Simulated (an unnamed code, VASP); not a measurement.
Two plane-wave programs on MgI2

```xyz
3
Lattice="4.2056 0.0000 0.0000 -2.1028 3.6421 0.0000 0.0000 0.0000 30.4526" Properties=species:S:1:pos:R:3 pbc="T T T"
Mg    0.0000    0.0000    9.0000
I     0.0000    2.4281    7.3266
I     2.1028    1.2140   10.6734
```

Change from the starting cell: species swapped into a sheet of the MgI2 type.

Alike in both runs: functional PBE; k mesh 6 × 6 × 1; occupations gaussian, width 0.02 eV; no spin polarisation.

The unnamed code relaxed the structure, and its values are those at the end. VASP's run is a single point on that final structure, the one shown.

|  | VASP | unnamed code |
| --- | --- | --- |
| version | VASP 6.6.1 | unnamed code |
| potentials or method | VASP PAW PBE potentials, release 64 (Mg, I) | scalar-relativistic, plane waves, PAW |
| plane-wave cutoff (eV) | 520 | 420 |
| valence electrons in the cell | 16 | 44 |

The unnamed code gave:

- gap on the k mesh at the Fermi level (eV): 3.66
- least direct gap on the mesh (eV): 3.99
- rms of the force components (eV/Å): 0.000

Which values does VASP return?

gap on the k mesh at the Fermi level (eV): 3.64; least direct gap on the mesh (eV): 3.98; rms of the force components (eV/Å): 0.005.

The functional is the same, so the differences come from potentials, cutoffs and numerics. VASP's potentials hold 16 valence electrons a cell and the unnamed code's 44, so a difference there can come from the potentials and not from the codes.

Spin-orbit coupling is off throughout.

Run times:

|  | unnamed code | VASP |
| --- | --- | --- |
| wall time | 28 s | not given |
| run on | 1 thread | 1 core |
| processor | Arm Neoverse V2 | Intel Xeon Platinum 8488C (Sapphire Rapids) |
| launch command | `dft run input.yaml --threads 1 --pin off --max-ram 2560MiB --backend cpu --events-out ev --progress --plain --runs-dir out` | `mpirun -np 1 vasp_std > vasp.out` |

Each run was timed once on a shared host, so it is rough. The unnamed code's time covers its whole relaxation, of 5 steps. The unnamed code was a development build. These times show the scale of the cost.
